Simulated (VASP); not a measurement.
Set up this calculation in VASP 6.6.1, as the native input.

```yaml
Task: single point
Functional: PBE
Potentials_or_basis: VASP PAW PBE potentials, release 64 (Nb_sv, Sn_d, B, O)
Cutoff: 600 eV
k_mesh: 4 × 4 × 4
Occupations: gaussian, width 0.15 eV
Spin: no spin polarisation
Dipole_correction: no
Further_INCAR_settings: ALGO = Normal; EDIFF = 1e-06; NBANDS = 35
```

The structure of Nb2SnB2O lies in POSCAR:

```
Nb2SnB2O
1.0
   -2.1213063019      2.1213063019      5.6262081525
    2.1213063019     -2.1213063019      5.6262081525
    2.1213063019      2.1213063019     -5.6262081525
Nb Sn B O
2 1 2 1
Direct
    0.2500000000      0.7500000000      0.5000000000
    0.7500000000      0.2500000000      0.5000000000
    0.5000000000      0.5000000000      0.0000000000
    0.3102829422      0.3102829422      0.0000000000
    0.6897170578      0.6897170578      0.0000000000
    0.0000000000      0.0000000000      0.0000000000
```

The cell was generated, and may not be a known phase.

The input as run:

INCAR

```
PREC = Accurate
ENCUT = 600
EDIFF = 1E-6
ISMEAR = 0
SIGMA = 0.15
LREAL = F
LASPH = T
NELM = 120
ALGO = Normal
ISIF = 2
LWAVE = F
LCHARG = F
GGA = PE
NBANDS = 35
GGA_COMPAT = F
```

KPOINTS

```
regular mesh
0
Gamma
  4 4 4
```

Potentials or basis: VASP PAW PBE potentials, release 64 (Nb_sv, Sn_d, B, O).

The run is started by

```bash
$ cat potpaw_PBE.64/Nb_sv/POTCAR potpaw_PBE.64/Sn_d/POTCAR potpaw_PBE.64/B/POTCAR potpaw_PBE.64/O/POTCAR > POTCAR
$ mpirun -np 1 vasp_std > vasp.out
```

It gave:

The pressure is -0.1 GPa. The band gap on the k mesh is zero (bands 26 and 27 overlap by 0.05 eV).

Caveat: the k points lie up to 0.40 Å⁻¹ apart; spin-orbit coupling is left out, which moves the levels of the heavy elements.

It took 5 min on 1 thread of Intel Xeon 8481C (shared host), peak memory 0.43 GiB.
